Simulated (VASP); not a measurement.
# PrBe3Si (C2/m) in VASP: single point with PBE

Aim: the single point of PrBe3Si with PBE.

Everything below comes from runs of VASP 6.6.1. Logs are shortened: lines on timing, memory, paths and dates and some standing lists are left out, and cuts for length are marked.

## Step 1: The cell of the first run

The structure is monoclinic, space group C2/m (No. 12). Conventional cell: a = 5.744 Å, b = 6.277 Å, c = 5.381 Å, α = 90.00°, β = 122.18°, γ = 90.00°. Within 3.6 Å of Pr (site symmetry 2/m) lie 10 Be at 2.69 to 3.40 Å and 4 Si at 2.87 to 3.14 Å. Within 2.7 Å of Be (site symmetry 2) lie 2 Be at 2.07 to 2.14 Å. Within 2.7 Å of Be (site symmetry 2/m) lie 2 Be at 2.07 Å and 2 Si at 2.69 Å and 2 Pr at 2.69 Å. Si (site symmetry 2/m) has 10 Be at 2.69 to 3.39 Å and 4 Pr at 2.87 to 3.14 Å within 3.5 Å.

The cell was generated, and may not be a known phase.

## Step 2: Single point, PBE

INCAR

```
SYSTEM = PrBe3Si
PREC     = Accurate       ! precision mode
ENCUT    = 600            ! plane-wave cutoff, eV
EDIFF    = 1E-6           ! SCF threshold, eV
ISMEAR   = 0              ! smearing method
SIGMA    = 0.2            ! smearing width, eV
LREAL    = .False.        ! projectors in reciprocal space
LASPH    = .True.         ! aspherical terms in the spheres
NELM     = 200            ! most SCF steps
ALGO     = Normal         ! electronic algorithm
ISIF     = 2              ! what is computed and relaxed
LWAVE    = .False.        ! write WAVECAR
LCHARG   = .False.        ! write CHGCAR
GGA      = PE             ! functional
NBANDS   = 20             ! bands
GGA_COMPAT= .False.      
LMAXMIX  = 6              ! l up to which the mixer works
```

KPOINTS

```
Automatic mesh
0
Gamma
  5 5 3
  0 0 0
```

POSCAR

```
PrBe3Si
1.0
    2.8245031904     -3.1383541185     -0.5212564803
    2.8245031904      3.1383541185     -0.5212564803
   -1.9915070403      0.0000000000      4.9986165007
Pr Be Si
1 3 1
Direct
    0.5000000000      0.5000000000      0.0000000000
    0.6706457911      0.3293542089      0.5000000000
    0.3293542089      0.6706457911      0.5000000000
    0.0000000000      0.0000000000      0.5000000000
    0.0000000000      0.0000000000      0.0000000000
```

Potentials or basis: VASP PAW PBE potentials, release 64 (Pr, Be, Si).

The run is started by

```sh
$ cat potpaw_PBE.64/Pr/POTCAR potpaw_PBE.64/Be/POTCAR potpaw_PBE.64/Si/POTCAR > POTCAR
$ mpirun -np 1 vasp_std > vasp.out
```

OUTCAR:

```text
SYSTEM = PrBe3Si
   PREC = Accurate
   ENCUT = 600
   EDIFF = 1E-6
   ISMEAR = 0
   LREAL = .False.
   LASPH = .True.
   NELM = 200
   ISIF = 2
   GGA = PE

 ion  position               nearest neighbor table
   1  0.500  0.500  0.000-   4 2.69   4 2.69   5 2.87   5 2.87   2 2.90   3 2.90   2 2.90   3 2.90
                             5 3.14   5 3.14
   2  0.671  0.329  0.500-   4 2.07   3 2.14   1 2.90   1 2.90
   3  0.329  0.671  0.500-   4 2.07   2 2.14   1 2.90   1 2.90
   4  0.000  0.000  0.500-   2 2.07   3 2.07   5 2.69   5 2.69   1 2.69   1 2.69
   5  0.000  0.000  0.000-   4 2.69   4 2.69   1 2.87   1 2.87   1 3.14   1 3.14

  LATTYP: Found a base centered monoclinic cell.
 ALAT       =     5.7443978243
 B/A-ratio  =     1.0926660077
 C/A-ratio  =     0.9366919333
 COS(beta)  =    -0.5325674233

  Lattice vectors:

 A1 = (   2.8245031904,  -3.1383541185,  -0.5212564803)
 A2 = (   2.8245031904,   3.1383541185,  -0.5212564803)
 A3 = (  -1.9915070403,   0.0000000000,   4.9986165007)

Analysis of symmetry for initial positions (statically):
=====================================================================
 Subroutine PRICEL returns:
 Original cell was already a primitive cell.

 Routine SETGRP: Setting up the symmetry group for a
 base centered monoclinic supercell.

 Subroutine GETGRP returns: Found  4 space group operations
 (whereof  4 operations were pure point group operations)
 out of a pool of  4 trial point group operations.

The static configuration has the point symmetry C_2h.

Analysis of symmetry for dynamics (positions and initial velocities):
=====================================================================
 Subroutine PRICEL returns:
 Original cell was already a primitive cell.

 Routine SETGRP: Setting up the symmetry group for a
 base centered monoclinic supercell.

 Subroutine GETGRP returns: Found  4 space group operations
 (whereof  4 operations were pure point group operations)
 out of a pool of  4 trial point group operations.

The dynamic configuration has the point symmetry C_2h.

 Subroutine INISYM returns: Found  4 space group operations
 (whereof  4 operations are pure point group operations),
 and found     1 'primitive' translations

----------------------------------------------------------------------------------------

                                     Primitive cell

  volume of cell :      82.1026

  direct lattice vectors                    reciprocal lattice vectors
     2.824503190 -3.138354119 -0.521256480     0.191070983 -0.159319178  0.076124905
     2.824503190  3.138354119 -0.521256480     0.191070983  0.159319178  0.076124905
    -1.991507040  0.000000000  4.998616501     0.039849822  0.000000000  0.215931988

  length of vectors
     4.254267641  4.254267641  5.380731104     0.260164798  0.260164798  0.219578305

  position of ions in fractional coordinates (direct lattice)
     0.500000000  0.500000000  0.000000000
     0.670645791  0.329354209  0.500000000
     0.329354209  0.670645791  0.500000000
     0.000000000  0.000000000  0.500000000
     0.000000000  0.000000000  0.000000000

  ion indices of the primitive-cell ions
   primitive index   ion index
                 1           1
                 2           2
                 3           3
                 4           4
                 5           5

----------------------------------------------------------------------------------------

 KPOINTS: Automatic mesh

Automatic generation of k-mesh.
 Grid dimensions read from file:
 generate k-points for:    5    5    3

 Generating k-lattice:

  Cartesian coordinates                     Fractional coordinates (reciprocal lattice)
     0.038214197 -0.031863836  0.015224981     0.200000000  0.000000000  0.000000000
     0.038214197  0.031863836  0.015224981     0.000000000  0.200000000  0.000000000
     0.013283274  0.000000000  0.071977329     0.000000000  0.000000000  0.333333333

  Length of vectors
     0.052032960  0.052032960  0.073192768

  Shift w.r.t. Gamma in fractional coordinates (k-lattice)
     0.000000000  0.000000000  0.000000000

 Subroutine IBZKPT returns following result:
 ===========================================

 Found     24 irreducible k-points:

 Following reciprocal coordinates:
            Coordinates               Weight
  0.000000  0.000000  0.000000      1.000000
  0.200000  0.000000  0.000000      4.000000
  0.400000  0.000000  0.000000      4.000000
  0.200000  0.200000  0.000000      2.000000
  0.400000  0.200000  0.000000      4.000000
 -0.400000  0.200000  0.000000      4.000000
[... 16 lines left out ...]
 -0.200000 -0.400000  0.333333      4.000000
 -0.200000 -0.200000  0.333333      2.000000
   k-points           NKPTS =     24   k-points in BZ     NKDIM =     24   number of bands    NBANDS=     20
   number of dos      NEDOS =    301   number of ions     NIONS =      5
   total plane-waves  NPLWV =  62208
   dimension x,y,z NGX =    36 NGY =   36 NGZ =   48
   dimension x,y,z NGXF=    72 NGYF=   72 NGZF=   96
   ions per type =               1   3   1
   NGX,Y,Z   is equivalent  to a cutoff of  14.07, 14.07, 14.83 a.u.
   NGXF,Y,Z  is equivalent  to a cutoff of  28.14, 28.14, 29.66 a.u.
 SYSTEM =  PrBe3Si
   PREC   = accura    normal or accurate (medium, high low for compatibility)
   ISTART =      0    job   : 0-new  1-cont  2-samecut
   ICHARG =      2    charge: 1-file 2-atom 10-const
   ISPIN  =      1    spin polarized calculation?
   LNONCOLLINEAR =      F non collinear calculations
   LSORBIT =      F    spin-orbit coupling
   LASPH  =      T    aspherical Exc in radial PAW
   ENCUT  =  600.0 eV  44.10 Ry    6.64 a.u.   8.50  8.50 10.75*2*pi/ulx,y,z
   NELM   =    200;   NELMIN=  2; NELMDL= -5     # of ELM steps
   EDIFF  = 0.1E-05   stopping-criterion for ELM
   LREAL  =      F    real-space projection
   EDIFFG = 0.1E-04   stopping-criterion for IOM
   NSW    =      0    number of steps for IOM
   IBRION =     -1    ionic relax: 0-MD 1-quasi-New 2-CG
   NFREE  =      0    steps in history (QN), initial steepest desc. (CG)
   ISIF   =      2    stress and relaxation
   ISYM   =      2    0-nonsym 1-usesym 2-fastsym
   POTIM  = 0.5000    time-step for ionic-motion
   TEBEG  =    0.0;   TEEND  =   0.0 temperature during run
   PSTRESS=    0.0 pullay stress
   NELECT =      23.0000    total number of electrons
   NUPDOWN=      -1.0000    fix difference up-down
   EMIN   =  10.00;   EMAX   =-10.00  energy-range for DOS
   EFERMI =   0.00;   METHOD = LEGACY
   ISMEAR =     0;   SIGMA  =   0.20  broadening in eV -4-tet -1-fermi 0-gaus
   EFERMI_NEDOS =   21; number of points for ismear=-14 and -15
   IALGO  =     38    algorithm
   IMIX   =      4    mixing-type and parameters
     AMIX     =   0.40;   BMIX     =  1.00
     AMIX_MAG =   1.60;   BMIX_MAG =  1.00
  volume/ion in A,a.u.               =      16.42       110.81
  Fermi-wavevector in a.u.,A,eV,Ry     =   1.071187  2.024249 15.611877  1.147441
  Thomas-Fermi vector in A             =   2.206919
   LORBIT       =      0    0 simple, 1 ext, 2 COOP (PROOUT), +10 PAW based schemes
   GGA     = PE    functional components
   LHFCALC =     F    Hartree Fock is set to
   AEXX    =    0.0000 exact exchange contribution
   IVDW    =     0    specifies the selected vdW correction
   LEPSILON=     F    determine dielectric tensor
   LRPA    =     F    only Hartree local field effects (RPA)
 non-spin polarized calculation
 Gauss-broadening in eV      SIGMA  =   0.20
  energy-cutoff  :      600.00
  volume of cell :       82.10
 maximum number of plane-waves:      2766
 NGX is ok and might be reduce to    36

 number of electron      23.0000000 magnetization

 Free energy of the ion-electron system (eV)
  ---------------------------------------------------
  ext. energy  EPLUGINS =         0.00000000
  ---------------------------------------------------
  free energy    TOTEN  =       -19.76643521 eV

  energy without entropy =      -19.49936342  energy(sigma->0) =      -19.63289932

 E-fermi :   5.3627     XC(G=0): -10.0415

 val. band max:        5.3404203597   @ k =  -0.2000  -0.0000   0.3333
 cond. band min:       5.3719206218   @ k =  -0.4000  -0.4000   0.3333
 fundamental gap:      0.0315002621
 Fermi energy:         5.3626878145

 k-point     1 :       0.0000    0.0000    0.0000
  band No.  band energies     occupation
      1     -29.9770      2.00000
      2     -12.1289      2.00000
      3     -12.0367      2.00000
      4     -11.9214      2.00000
      5      -3.1768      2.00000
      6       1.8104      2.00000
[... 12 lines left out ...]
     19       6.8133      0.00000
     20       7.1143      0.00000

 k-point     2 :       0.2000    0.0000    0.0000
  band No.  band energies     occupation
      1     -29.9736      2.00000
      2     -12.1314      2.00000
      3     -12.0945      2.00000
      4     -11.9442      2.00000
      5      -2.7386      2.00000
      6       1.3150      2.00000
[... 12 lines left out ...]
     19       6.5877      0.00000
     20       6.9765      0.00000

 k-point     3 :       0.4000    0.0000    0.0000
  band No.  band energies     occupation
      1     -29.9679      2.00000
      2     -12.2395      2.00000
      3     -12.1140      2.00000
      4     -11.9438      2.00000
      5      -1.7034      2.00000
      6       0.2797      2.00000
[... 12 lines left out ...]
     19       6.9954      0.00000
     20       7.9555      0.00000

 k-point     4 :       0.2000    0.2000    0.0000
  band No.  band energies     occupation
      1     -29.9700      2.00000
      2     -12.1492      2.00000
      3     -12.1081      2.00000
      4     -11.9971      2.00000
      5      -2.1468      2.00000
      6       0.6805      2.00000
[... 12 lines left out ...]
     19       7.6645      0.00000
     20       8.0883      0.00000

 k-point     5 :       0.4000    0.2000    0.0000
  band No.  band energies     occupation
      1     -29.9645      2.00000
      2     -12.2266      2.00000
      3     -12.1089      2.00000
      4     -12.0218      2.00000
      5      -1.5117      2.00000
      6       0.2538      2.00000
[... 12 lines left out ...]
     19       6.8852      0.00000
     20       8.2928      0.00000
[... 353 lines left out ...]
      6       0.3597      2.00000
[... 12 lines left out ...]
     19       7.7476      0.00000
     20       7.9047      0.00000

 k-point    22 :      -0.4000   -0.4000    0.3333
  band No.  band energies     occupation
      1     -29.9594      2.00000
      2     -12.2157      2.00000
      3     -12.1135      2.00000
      4     -12.0951      2.00000
      5      -1.8127      2.00000
      6       1.4549      2.00000
[... 12 lines left out ...]
     19       7.8672      0.00000
     20       8.2748      0.00000

 k-point    23 :      -0.2000   -0.4000    0.3333
  band No.  band energies     occupation
      1     -29.9645      2.00000
      2     -12.2261      2.00000
      3     -12.1091      2.00000
      4     -12.0193      2.00000
      5      -1.7294      2.00000
      6       1.0221      2.00000
[... 12 lines left out ...]
     19       7.7632      0.00000
     20       8.2587      0.00000

 k-point    24 :      -0.2000   -0.2000    0.3333
  band No.  band energies     occupation
      1     -29.9699      2.00000
      2     -12.1390      2.00000
      3     -12.1232      2.00000
      4     -11.9978      2.00000
      5      -2.2687      2.00000
      6       1.0274      2.00000
[... 12 lines left out ...]
     19       7.7193      0.00000
     20       7.8756      0.00000

------------------------ aborting loop because EDIFF is reached ----------------------------------------

  FORCE on cell =-STRESS in cart. coord.  units (eV):
  Direction    XX          YY          ZZ          XY          YZ          ZX
  --------------------------------------------------------------------------------------
  -------------------------------------------------------------------------------------
  Total       -2.2090599     -2.6514770     -1.7108901      0.0000000      0.0000000     -0.8401670
  in kB      -43.1083144    -51.7417873    -33.3868680      0.0000000      0.0000000    -16.3952932
  external PRESSURE =     -42.7456566 kB  Pullay stress =       0.0000000 kB

 VOLUME and BASIS-vectors are now :
 -----------------------------------------------------------------------------
  energy-cutoff  :      600.00
  volume of cell :       82.10
      direct lattice vectors                 reciprocal lattice vectors
     2.824503190 -3.138354119 -0.521256480     0.191070983 -0.159319178  0.076124905
     2.824503190  3.138354119 -0.521256480     0.191070983  0.159319178  0.076124905
    -1.991507040  0.000000000  4.998616501     0.039849822  0.000000000  0.215931988

 POSITION                                       TOTAL-FORCE (eV/Angst)
 -----------------------------------------------------------------------------------
      2.82450      0.00000     -0.52126         0.000000     -0.000000     -0.000000
      1.82875     -1.07109      1.97805         0.000000      0.014947      0.000000
      1.82875      1.07109      1.97805        -0.000000     -0.014947      0.000000
     -0.99575      0.00000      2.49931         0.000000      0.000000     -0.000000
      0.00000      0.00000      0.00000         0.000000      0.000000     -0.000000
 -----------------------------------------------------------------------------------
    total drift:                                0.000000      0.000000      0.000000

  FREE ENERGIE OF THE ION-ELECTRON SYSTEM (eV)
  ---------------------------------------------------
  free  energy   TOTEN  =       -19.7664352134 eV

  energy  without entropy=      -19.4993634235  energy(sigma->0) =      -19.63289932
```

Wall time 3.1 min (1 thread of Intel Xeon 8481C, shared host); peak memory 0.27 GiB.

What came out:

| Quantity | Value |
| --- | --- |
| Free energy | -19.7664 eV |
| Pressure | -4.3 GPa |
| Largest force | 0.015 eV/Å |
| Band gap on the k mesh | zero (an odd number of electrons rules out a gap without spin polarisation) |

Forces on the atoms (eV/Å):
```
Pr   0.000  0.000  0.000
Be   0.000  0.015  0.000
Be   0.000 -0.015  0.000
Be   0.000  0.000  0.000
Si   0.000  0.000  0.000
```

Caveat: the k points lie up to 0.44 Å⁻¹ apart, too coarse for converged energies and pressures of a metal; spin-orbit coupling is left out, which moves the levels of the heavy elements; semilocal functionals describe open f shells poorly, which spoils levels, moments and volumes. Spin polarisation is off, so any magnetic state and its effect on volume and gap are missing.

The gap in the log of VASP goes by the Fermi energy; the results here count the filled bands.